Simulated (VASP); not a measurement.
# LiZr2P2 (I4/mmm) in VASP: single point with PBEsol

Aim: the single point of LiZr2P2 with PBEsol.

Program: VASP 6.6.1. These are calculated values, not measurements. Logs are shortened: lines on timing, memory, paths and dates and some standing lists are left out, and cuts for length are marked.

## (1) The cell of the first run

The structure is tetragonal, space group I4/mmm (No. 139). The conventional cell has a = 3.954 Å, b = 3.954 Å, c = 9.667 Å, α = 90.00°, β = 90.00°, γ = 90.00°. Within 4.0 Å of Li (site symmetry 4/mmm) lie 10 P at 3.02 to 3.70 Å and 8 Zr at 3.12 Å and 4 Li at 3.95 Å. Within 3.1 Å of P (site symmetry 4mm) lie 1 P at 2.27 Å and 4 Zr at 2.36 Å and 4 Li at 3.02 Å. Within 3.2 Å of Zr (site symmetry -4m2) lie 4 P at 2.36 Å and 4 Zr at 2.80 Å and 4 Li at 3.12 Å.

## (2) Single point, PBEsol

POSCAR reads:

```
LiZr2P2
1.0
    0.0000000000      3.9542740000      0.0000000000
    3.9542740000      0.0000000000      0.0000000000
    1.9771370000      1.9771370000     -4.8335860000
Li P Zr
1 2 2
Direct
    0.0000000000      0.0000000000      0.0000000000
    0.3828000000      0.3828000000      0.2344000000
    0.6172000000      0.6172000000      0.7656000000
    0.7500000000      0.2500000000      0.5000000000
    0.2500000000      0.7500000000      0.5000000000
```

INCAR.step1 reads:

```
PREC     = Accurate       # precision mode
ENCUT    = 650            # plane-wave cutoff, eV
EDIFF    = 1E-6           # SCF threshold, eV
ISMEAR   = -1             # smearing method
SIGMA    = 0.1            # smearing width, eV
LREAL    = False          # projectors in reciprocal space
LASPH    = True           # aspherical terms in the spheres
NELM     = 120            # most SCF steps
ALGO     = Normal         # electronic algorithm
ISIF     = 2              # what is computed and relaxed
LWAVE    = False          # write WAVECAR
LCHARG   = True           # write CHGCAR
LMAXMIX  = 4              # l up to which the mixer works
GGA      = PS             # functional
NBANDS   = 26             # bands
GGA_COMPAT= False        
NEDOS    = 2001           # points of the DOS
LORBIT   = 11             # projections on sites
```

KPOINTS.step1 reads:

```
regular mesh
0
Gamma
  9 9 9
```

INCAR.step2 reads:

```
PREC     = Accurate       # precision mode
ENCUT    = 650            # plane-wave cutoff, eV
EDIFF    = 1E-6           # SCF threshold, eV
ISMEAR   = -5             # smearing method
SIGMA    = 0.1            # smearing width, eV
LREAL    = False          # projectors in reciprocal space
LASPH    = True           # aspherical terms in the spheres
NELM     = 120            # most SCF steps
ALGO     = Normal         # electronic algorithm
ISIF     = 2              # what is computed and relaxed
LWAVE    = False          # write WAVECAR
LCHARG   = False          # write CHGCAR
LMAXMIX  = 4              # l up to which the mixer works
GGA      = PS             # functional
LORBIT   = 11             # projections on sites
NBANDS   = 26             # bands
NEDOS    = 1001           # points of the DOS
ICHARG   = 11             # starting density
GGA_COMPAT= False
```

KPOINTS.step2 reads:

```
regular mesh
0
Gamma
  14 14 14
```

Potentials or basis: VASP PAW PBE potentials, release 64 (Li_sv, P, Zr_sv).

The run is started by

```
> cat potpaw_PBE.64/Li_sv/POTCAR potpaw_PBE.64/P/POTCAR potpaw_PBE.64/Zr_sv/POTCAR > POTCAR
> cp INCAR.step1 INCAR
> cp KPOINTS.step1 KPOINTS
> mpirun -np 1 vasp_std > vasp.out
> cp INCAR.step2 INCAR
> cp KPOINTS.step2 KPOINTS
> mpirun -np 1 vasp_std > vasp.out
```

OUTCAR:

```text
PREC = Accurate
   ENCUT = 650
   EDIFF = 1E-6
   ISMEAR = -5
   LREAL = False
   LASPH = True
   NELM = 120
   ISIF = 2
   GGA = PS
   LORBIT = 11
   ICHARG = 11

 ion  position               nearest neighbor table
   1  0.000  0.000  0.000-   4 3.12   5 3.12   4 3.12   5 3.12   4 3.12   5 3.12   4 3.12   5 3.12

   2  0.383  0.383  0.234-   3 2.27   4 2.36   5 2.36   5 2.36   4 2.36
   3  0.617  0.617  0.766-   2 2.27   4 2.36   5 2.36   4 2.36   5 2.36
   4  0.750  0.250  0.500-   2 2.36   3 2.36   2 2.36   3 2.36   5 2.80   5 2.80   5 2.80   5 2.80
                             1 3.12   1 3.12   1 3.12   1 3.12
   5  0.250  0.750  0.500-   2 2.36   3 2.36   2 2.36   3 2.36   4 2.80   4 2.80   4 2.80   4 2.80
                             1 3.12   1 3.12   1 3.12   1 3.12

  LATTYP: Found a body centered tetragonal cell.
 ALAT       =     3.9542740000
 C/A-ratio  =     2.4447400458

  Lattice vectors:

 A1 = (  -1.9771370000,   1.9771370000,   4.8335860000)
 A2 = (   1.9771370000,  -1.9771370000,   4.8335860000)
 A3 = (   1.9771370000,   1.9771370000,  -4.8335860000)

Analysis of symmetry for initial positions (statically):
=====================================================================
 Subroutine PRICEL returns:
 Original cell was already a primitive cell.

 Routine SETGRP: Setting up the symmetry group for a
 body centered tetragonal supercell.

 Subroutine GETGRP returns: Found 16 space group operations
 (whereof 16 operations were pure point group operations)
 out of a pool of 16 trial point group operations.

The static configuration has the point symmetry D_4h.

Analysis of symmetry for dynamics (positions and initial velocities):
=====================================================================
 Subroutine PRICEL returns:
 Original cell was already a primitive cell.

 Routine SETGRP: Setting up the symmetry group for a
 body centered tetragonal supercell.

 Subroutine GETGRP returns: Found 16 space group operations
 (whereof 16 operations were pure point group operations)
 out of a pool of 16 trial point group operations.

The dynamic configuration has the point symmetry D_4h.

 Subroutine INISYM returns: Found 16 space group operations
 (whereof 16 operations are pure point group operations),
 and found     1 'primitive' translations

----------------------------------------------------------------------------------------

                                     Primitive cell

  volume of cell :      75.5793

  direct lattice vectors                    reciprocal lattice vectors
     0.000000000  3.954274000  0.000000000     0.000000000  0.252890923  0.103442868
     3.954274000  0.000000000  0.000000000     0.252890923  0.000000000  0.103442868
     1.977137000  1.977137000 -4.833586000     0.000000000  0.000000000 -0.206885737

  length of vectors
     3.954274000  3.954274000  5.584057221     0.273229291  0.273229291  0.206885737

  position of ions in fractional coordinates (direct lattice)
     0.000000000  0.000000000  0.000000000
     0.382800000  0.382800000  0.234400000
     0.617200000  0.617200000  0.765600000
     0.750000000  0.250000000  0.500000000
     0.250000000  0.750000000  0.500000000

  ion indices of the primitive-cell ions
   primitive index   ion index
                 1           1
                 2           2
                 3           3
                 4           4
                 5           5

----------------------------------------------------------------------------------------

 KPOINTS: regular mesh

Automatic generation of k-mesh.
 Grid dimensions read from file:
 generate k-points for:   14   14   14

 Generating k-lattice:

  Cartesian coordinates                     Fractional coordinates (reciprocal lattice)
     0.000000000  0.018063637  0.007388776     0.071428571  0.000000000  0.000000000
     0.018063637  0.000000000  0.007388776     0.000000000  0.071428571  0.000000000
     0.000000000  0.000000000 -0.014777553     0.000000000  0.000000000  0.071428571

  Length of vectors
     0.019516378  0.019516378  0.014777553

  Shift w.r.t. Gamma in fractional coordinates (k-lattice)
     0.000000000  0.000000000  0.000000000

 TETIRR: Found   7833 inequivalent tetrahedra from    16464

 Subroutine IBZKPT returns following result:
 ===========================================

 Found    244 irreducible k-points:

 Following reciprocal coordinates:
            Coordinates               Weight
  0.000000  0.000000  0.000000      1.000000
  0.071429  0.000000 -0.000000      8.000000
  0.142857  0.000000 -0.000000      8.000000
  0.214286  0.000000 -0.000000      8.000000
  0.285714  0.000000 -0.000000      8.000000
  0.357143  0.000000 -0.000000      8.000000
[... 16 lines left out ...]
  0.214286  0.142857 -0.000000     16.000000
  0.285714  0.142857 -0.000000     16.000000
 [... further k-points ...]
   k-points           NKPTS =    244   k-points in BZ     NKDIM =    244   number of bands    NBANDS=     26
   number of dos      NEDOS =   1001   number of ions     NIONS =      5
   total plane-waves  NPLWV =  62208
   dimension x,y,z NGX =    36 NGY =   36 NGZ =   48
   dimension x,y,z NGXF=    72 NGYF=   72 NGZF=   96
   ions per type =               1   2   2
   NGX,Y,Z   is equivalent  to a cutoff of  15.14, 15.14, 14.29 a.u.
   NGXF,Y,Z  is equivalent  to a cutoff of  30.27, 30.27, 28.58 a.u.
 SYSTEM =  unknown system
   PREC   = accura    normal or accurate (medium, high low for compatibility)
   ISTART =      0    job   : 0-new  1-cont  2-samecut
   ICHARG =     11    charge: 1-file 2-atom 10-const
   ISPIN  =      1    spin polarized calculation?
   LNONCOLLINEAR =      F non collinear calculations
   LSORBIT =      F    spin-orbit coupling
   LASPH  =      T    aspherical Exc in radial PAW
   ENCUT  =  650.0 eV  47.77 Ry    6.91 a.u.   8.22  8.22 11.61*2*pi/ulx,y,z
   NELM   =    120;   NELMIN=  2; NELMDL=  0     # of ELM steps
   EDIFF  = 0.1E-05   stopping-criterion for ELM
   LREAL  =      F    real-space projection
   EDIFFG = 0.1E-04   stopping-criterion for IOM
   NSW    =      0    number of steps for IOM
   IBRION =     -1    ionic relax: 0-MD 1-quasi-New 2-CG
   NFREE  =      0    steps in history (QN), initial steepest desc. (CG)
   ISIF   =      2    stress and relaxation
   ISYM   =      2    0-nonsym 1-usesym 2-fastsym
   POTIM  = 0.5000    time-step for ionic-motion
   TEBEG  =    0.0;   TEEND  =   0.0 temperature during run
   PSTRESS=    0.0 pullay stress
   NELECT =      37.0000    total number of electrons
   NUPDOWN=      -1.0000    fix difference up-down
   EMIN   =  10.00;   EMAX   =-10.00  energy-range for DOS
   EFERMI =   0.00;   METHOD = LEGACY
   ISMEAR =    -5;   SIGMA  =   0.10  broadening in eV -4-tet -1-fermi 0-gaus
   EFERMI_NEDOS =   21; number of points for ismear=-14 and -15
   IALGO  =     38    algorithm
   IMIX   =      4    mixing-type and parameters
     AMIX     =   0.40;   BMIX     =  1.00
     AMIX_MAG =   1.60;   BMIX_MAG =  1.00
  volume/ion in A,a.u.               =      15.12       102.01
  Fermi-wavevector in a.u.,A,eV,Ry     =   1.290252  2.438222 22.650289  1.664749
  Thomas-Fermi vector in A             =   2.422095
   LORBIT       =     11    0 simple, 1 ext, 2 COOP (PROOUT), +10 PAW based schemes
   GGA     = PS    functional components
   LHFCALC =     F    Hartree Fock is set to
   AEXX    =    0.0000 exact exchange contribution
   IVDW    =     0    specifies the selected vdW correction
   LEPSILON=     F    determine dielectric tensor
   LRPA    =     F    only Hartree local field effects (RPA)
 non-spin polarized calculation
 Fermi weights with tetrahedron method with Bloechl corrections
  energy-cutoff  :      650.00
  volume of cell :       75.58
 maximum number of plane-waves:      2867
 NGX is ok and might be reduce to    36

 number of electron      36.9999998 magnetization

 Free energy of the ion-electron system (eV)
  ---------------------------------------------------
  ext. energy  EPLUGINS =         0.00000000
  ---------------------------------------------------
  free energy    TOTEN  =       -32.07845899 eV

  energy without entropy =      -32.07845899  energy(sigma->0) =      -32.07845899

 E-fermi :   9.2852     XC(G=0): -11.2649

 val. band max:        9.3276439746   @ k =   0.4286   0.0000   0.1429
 cond. band min:       9.2687179257   @ k =   0.4286   0.4286   0.2143
 fundamental gap:     -0.0589260489
 Fermi energy:         9.2851583731

 k-point     1 :       0.0000    0.0000    0.0000
  band No.  band energies     occupation
      1     -38.3798      2.00000
      2     -37.8931      2.00000
      3     -36.0994      2.00000
      4     -17.3134      2.00000
      5     -17.3134      2.00000
      6     -16.8612      2.00000
[... 18 lines left out ...]
     25      14.3411      0.00000
     26      14.3412      0.00000

 k-point     2 :       0.0714    0.0000   -0.0000
  band No.  band energies     occupation
      1     -38.3737      2.00000
      2     -37.8992      2.00000
      3     -36.0994      2.00000
      4     -17.3022      2.00000
      5     -17.2961      2.00000
      6     -16.8525      2.00000
[... 18 lines left out ...]
     25      14.2642      0.00000
[... 608 lines left out ...]
     25      13.4963      0.00000
     26      14.9908      0.00000

 k-point    24 :       0.2857    0.1429   -0.0000
  band No.  band energies     occupation
      1     -38.2722      2.00000
      2     -37.9987      2.00000
      3     -36.0994      2.00000
      4     -17.4019      2.00000
      5     -16.7280      2.00000
      6     -16.6795      2.00000
[... 18 lines left out ...]
     25      13.8396      0.00000
     26      15.2400      0.00000

 [... further k-points ...]

------------------------ aborting loop because EDIFF is reached ----------------------------------------

  FORCE on cell =-STRESS in cart. coord.  units (eV):
  Direction    XX          YY          ZZ          XY          YZ          ZX
  --------------------------------------------------------------------------------------
  -------------------------------------------------------------------------------------
  Total       24.0254352     24.0254352     20.6021029      0.0000000      0.0000000      0.0000000
  in kB      509.3060997    509.3060997    436.7361746      0.0000000      0.0000000      0.0000000
  external PRESSURE =     485.1161247 kB  Pullay stress =       0.0000000 kB

 VOLUME and BASIS-vectors are now :
 -----------------------------------------------------------------------------
  energy-cutoff  :      650.00
  volume of cell :       75.58
      direct lattice vectors                 reciprocal lattice vectors
     0.000000000  3.954274000  0.000000000     0.000000000  0.252890923  0.103442868
     3.954274000  0.000000000  0.000000000     0.252890923  0.000000000  0.103442868
     1.977137000  1.977137000 -4.833586000     0.000000000  0.000000000 -0.206885737

 POSITION                                       TOTAL-FORCE (eV/Angst)
 -----------------------------------------------------------------------------------
      0.00000      0.00000      0.00000         0.000000      0.000000      0.000000
      1.97714      1.97714     -1.13299         0.000000      0.000000      4.431972
      3.95427      3.95427     -3.70059         0.000000      0.000000     -4.431972
      1.97714      3.95427     -2.41679         0.000000     -0.000000      0.000000
      3.95427      1.97714     -2.41679        -0.000000     -0.000000      0.000000
 -----------------------------------------------------------------------------------
    total drift:                               -0.000000      0.000000      0.000000

  FREE ENERGIE OF THE ION-ELECTRON SYSTEM (eV)
  ---------------------------------------------------
  free  energy   TOTEN  =       -32.0784589950 eV

  energy  without entropy=      -32.0784589950  energy(sigma->0) =      -32.07845899

 total charge

# of ion       s       p       d       tot
------------------------------------------
    1        2.023   0.058   0.000   2.081
    2        1.048   1.645   0.000   2.693
    3        1.048   1.645   0.000   2.693
    4        2.242   6.041   2.209  10.493
    5        2.242   6.041   2.209  10.493
--------------------------------------------------
tot          8.604  15.431   4.419  28.454
```

Run time: 11 min. Hardware: 1 thread of Oxide Virtual Turin-like, shared host; peak memory 0.63 GiB.

Results:

```
Valence electrons inside the program's atomic spheres : Li 2.08; P 2.69; Zr 10.49
```

Levels at points of the mesh, in eV from the Fermi level:
```
           k point  band 14  band 15  band 16  band 17  band 18  band 19  band 20  band 21  band 22  band 23
(0.00, 0.00, 0.00)    -4.61    -2.84    -2.20    -0.53    -0.53     0.12     2.75     3.31     4.48     4.54
(0.50, 0.00, 0.00)    -3.39    -2.91    -2.31    -1.37     0.27     0.66     1.06     1.24     1.40     3.04
(0.50, 0.50, 0.00)    -3.72    -3.70    -1.32    -1.24    -1.10    -0.90     0.47     1.26     3.16     3.44
(0.00, 0.00, 0.50)    -3.54    -2.47    -2.47    -2.35    -2.15     1.00     1.03     2.73     3.55     3.55
```

Caveat: the PAW data sets were made with another functional, which shifts forces and pressure a little.
